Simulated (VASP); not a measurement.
Write the native input for VASP 6.6.1 that does the following.

| Item | Value |
| --- | --- |
| Task | single point |
| Functional | PBE0 |
| Potentials or basis | VASP PAW PBE potentials, release 64 (K_sv, Cl) |
| Cutoff | 520 eV |
| k mesh | 4 × 4 × 4 |
| Occupations | fermi-dirac, width 0.05 eV |
| Spin | no spin polarisation |
| Dipole correction | no |
| Grid for exact exchange (PRECFOCK) | Normal |
| Further INCAR settings | ALGO = Normal; EDIFF = 1e-06; NBANDS = 15 |
| Share of exact exchange | 0.25 |

Crystal: KCl.

```
K Cl
1.0
     0.00000    3.10394    3.10394
     3.10394    0.00000    3.10394
     3.10394    3.10394    0.00000
K Cl
1 1
Direct
  0.00000 0.00000 0.00000
  0.50000 0.50000 0.50000
```

These files were run (other wordings do the same):

POSCAR

```
KCl
1.0
    0.0000000000      3.1039449222      3.1039449222
    3.1039449222      0.0000000000      3.1039449222
    3.1039449222      3.1039449222      0.0000000000
K Cl
1 1
Direct
    0.0000000000      0.0000000000      0.0000000000
    0.5000000000      0.5000000000      0.5000000000
```

INCAR.step1

```
SYSTEM = KCl
PREC = Accurate
ENCUT = 520
EDIFF = 1E-5
ISMEAR = -1
SIGMA = 0.05
LREAL = .FALSE.
LASPH = .TRUE.
NELM = 100
ALGO = Normal
ISIF = 2
LWAVE = .TRUE.
LCHARG = .FALSE.
NBANDS = 15
GGA = PE
```

INCAR.step2

```
SYSTEM = KCl
PREC = Accurate
ENCUT = 520
EDIFF = 1E-6
ISMEAR = -1
SIGMA = 0.05
LREAL = .FALSE.
LASPH = .TRUE.
NELM = 100
ALGO = Normal
ISIF = 2
LWAVE = .FALSE.
LCHARG = .FALSE.
GGA = PE
LHFCALC = .TRUE.
AEXX = 0.25
PRECFOCK = Normal
NBANDS = 15
ISTART = 1
```

KPOINTS

```
Automatic mesh
0
G
  4 4 4
  0 0 0
```

Potentials or basis: VASP PAW PBE potentials, release 64 (K_sv, Cl).

Launch:

```bash
$ cat potpaw_PBE.64/K_sv/POTCAR potpaw_PBE.64/Cl/POTCAR > POTCAR
$ cp INCAR.step1 INCAR
$ mpirun -np 1 vasp_std > vasp.out
$ cp INCAR.step2 INCAR
$ mpirun -np 1 vasp_std > vasp.out
```

Results of the run:

| Property | Result |
| --- | --- |
| Pressure | 1.3 GPa |
| Band gap on the k mesh | 7.40 eV |

Caveat: the k points lie up to 0.44 Å⁻¹ apart; the PAW data sets were made with another functional, which shifts forces and pressure a little.

Wall time 9.9 min on 1 thread of Intel(R) Xeon(R) Platinum 8259CL CPU @ 2.50GHz (Skylake/Cascade Lake) (shared host), peak memory 0.21 GiB.
